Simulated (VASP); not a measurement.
The system is NaTi2N3.

```
CELL_PARAMETERS angstrom
3.34882 0.00000 0.00000
-1.67441 2.90016 0.00000
0.00000 0.00000 8.19713
ATOMIC_POSITIONS crystal
Na 0.00000 0.00000 0.00000
Ti 0.33333 0.66667 0.65599
Ti 0.66667 0.33333 0.34401
N 0.33333 0.66667 0.16590
N 0.66667 0.33333 0.83410
N 0.00000 0.00000 0.50000
```

| Quantity | Value |
| --- | --- |
| Program | VASP 6.6.1 |
| Task | relaxation of cell and atoms |
| Functional | PBEsol |
| Potentials or basis | VASP PAW PBE potentials, release 64 (Na_pv, Ti_sv, N) |
| Cutoff | 600 eV |
| k mesh | 9 × 9 × 4 |
| Occupations | fermi-dirac, width 0.03 eV |
| Spin | no spin polarisation |

At the start: pressure -33.8 GPa; volume 13.27 Å³/atom.

Question: Where does the relaxation end?

Answer: Over 21 steps the energy falls by 983.5 meV/atom and the volume is 10.46 Å³/atom (-21.2 %); space group P-3m1 (No. 164, to 0.1 Å) before and after.

Step by step:
```
step  energy change (eV)  largest force (eV/Å)  pressure (GPa)  volume (Å³)
   1              0.0000                5.1741          -33.81        79.61
   2             -4.3815                0.3870           47.82        51.51
   3             -5.0766                2.9221            9.44        57.18
   4             -5.0808                2.7196           12.33        56.62
   5             -5.3137                3.7895           12.82        59.26
   6             -5.5315                1.6111           11.44        58.18
   7             -5.7373                0.8225           -8.41        64.19
   8             -5.7577                0.7859           -4.40        62.71
   9             -5.8722                0.4727           -1.30        62.31
  10             -5.8894                0.3764            0.58        62.08
  11             -5.8984                0.1710            1.10        62.34
  12             -5.8985                0.1497            1.04        62.33
  13             -5.8998                0.0336           -0.90        62.98
  14             -5.9004                0.0677           -0.22        62.74
  15             -5.9007                0.0274           -0.03        62.70
  16             -5.9007                0.0281           -0.03        62.70
  17             -5.9008                0.0078            0.16        62.67
  18             -5.9008                0.0040            0.15        62.67
  19             -5.9008                0.0101            0.01        62.73
  20             -5.9008                0.0105            0.02        62.73
  21             -5.9008                0.0067           -0.04        62.74
```

Final structure:
```
Na Ti N
1.0
     3.00922    0.00000    0.00000
    -1.50461    2.60607    0.00000
     0.00000    0.00000    8.00087
Na Ti N
1 2 3
Direct
  0.00000 0.00000 0.00000
  0.33333 0.66667 0.66382
  0.66667 0.33333 0.33618
  0.33333 0.66667 0.21859
  0.66667 0.33333 0.78141
  0.00000 0.00000 0.50000
```

Caveat: the volume moved by over 15 % at a fixed basis, so the end points are rough; the PAW data sets were made with another functional, which shifts forces and pressure a little.

Time and hardware: the PBEsol cell relaxation behind this (6 atoms in its input) needed 41 min of wall time on one MPI rank of virtual AMD Turin. Launch command: `mpirun -np 1 vasp_std > vasp.out`. The host was shared with other jobs, which can slow a run.
